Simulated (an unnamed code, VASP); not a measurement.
## One calculation of PbF2, two programs

```
Pb F
1.0
     0.00000    3.01698    3.01698
     3.01698    0.00000    3.01698
     3.01698    3.01698    0.00000
Pb F
1 2
Direct
  0.00000 0.00000 0.00000
  0.25000 0.25000 0.25000
  0.75000 0.75000 0.75000
```

Change from the starting cell: hydrostatic strain +1.9%.

Alike in both runs: task single point; functional HSE06; k mesh 6 × 6 × 6; no spin polarisation.

|  | VASP | unnamed code |
| --- | --- | --- |
| version | VASP 6.6.1 | unnamed code |
| potentials or method | VASP PAW PBE potentials, release 64 (Pb_d, F) | plane waves, PAW |
| plane-wave cutoff (eV) | 520 | 420 |
| occupations | gaussian, width 0.01 eV | fixed |
| valence electrons in the cell | 28 | 28 |

|  | VASP | unnamed code | unnamed code less VASP |
| --- | --- | --- | --- |
| gap on the k mesh at the Fermi level (eV) | 5.79 | 5.80 | +0.007 |
| pressure (GPa) | -2.7 | -2.6 | +0.11 |

The unnamed code's warnings: stress exchange threshold loose, stress scf threshold loose.

Spin-orbit coupling is off throughout.

Run times:

|  | VASP | unnamed code |
| --- | --- | --- |
| wall time | not given | 78 s |
| run on | 4 cores (one MPI rank each) | 4 threads |
| processor | Intel Xeon 6975P-C (Granite Rapids) | Arm Neoverse N1 |
| launch command | `mpirun -np 4 vasp_std > vasp.out` | `dft run input.yaml --threads 4 --pin off --max-ram 3686MiB --backend cpu --events-out ev --progress --plain --runs-dir out` |

Each time is that of a single run on a host shared with other jobs, which can slow it. A run may also have computed things that aren't shown. The unnamed code was a development build.
